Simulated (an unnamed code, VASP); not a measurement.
## GdO: VASP beside the unnamed code

The input INCAR:

```
SYSTEM = GdO
PREC = Accurate
ENCUT = 520
EDIFF = 1E-6
ISMEAR = -1
SIGMA = 0.1
LREAL = .False.
LASPH = .True.
NELM = 150
ALGO = Normal
ISIF = 2
LWAVE = .False.
LCHARG = .False.
ISPIN = 2
MAGMOM = 9.1 0
LORBIT = 11
LMAXMIX = 6
GGA = PE
NBANDS = 23
```

Contents of KPOINTS:

```
regular mesh
0
Gamma
  6 6 6
  0 0 0
```

POSCAR

```
GdO
1.0
    0.0000000000      2.7000000000      2.7000000000
    2.7000000000      0.0000000000      2.7000000000
    2.7000000000      2.7000000000      0.0000000000
Gd O
1 1
Direct
    0.9834507407      0.0020092593      0.0065107407
    0.2134500000      0.2530300000      0.2548900000
```

Input for the unnamed code:

```yaml
crystal:
  lattice:
    - [0.0, 2.7, 2.7]
    - [2.7, 0.0, 2.7]
    - [2.7, 2.7, 0.0]
  atoms:
    - { symbol: Gd, position: [0.9834507407407407, 0.0020092592592592592, 0.0065107407407407406], spin: 9.1 }
    - { symbol: O, position: [0.21345, 0.25303, 0.25489] }
basis:
  ecutwfc: 540.0
  xc_grid: 2
kpoints:
  mp_grid:
    grid: [6, 6, 6]
hamiltonian:
  xc: pbe
magnetization:
  spin_polarized: true
scf:
  convergence:
    dr2_threshold: 1.0e-09
  occupations:
    method: fermi_dirac
output:
  forces: true
  stress: true
```

Alike in both runs: task single point; functional PBE; k mesh 6 × 6 × 6; collinear spin.

```csv
,VASP,unnamed code
version,VASP 6.6.1,unnamed code
potentials or method,"VASP PAW PBE potentials, release 64 (Gd, O), cutoff 520 eV","plane waves, PAW"
occupations,"fermi-dirac, width 0.1 eV",fermi-dirac
valence electrons in the cell,24,24
```

```tsv
	VASP	unnamed code	unnamed code less VASP
pressure (GPa)	-0.1	-0.2	-0.12
traceless stress, the component that is largest in VASP (GPa)	0.63	0.58	-0.047
rms of the force components (eV/Å)	0.104	0.100	-0.0041
net moment per atom (μB)	3.76	3.75	-0.012
size of the moment on the site where the two differ most (μB)	6.84	6.77	-0.075
```

Site moments also hang on the region over which each program counts them. Atom by atom the forces differ by 0.004 eV/Å (rms over components). The unnamed code's warnings: given moment on shells, stress scf threshold loose.

Neither program's run includes spin-orbit coupling.
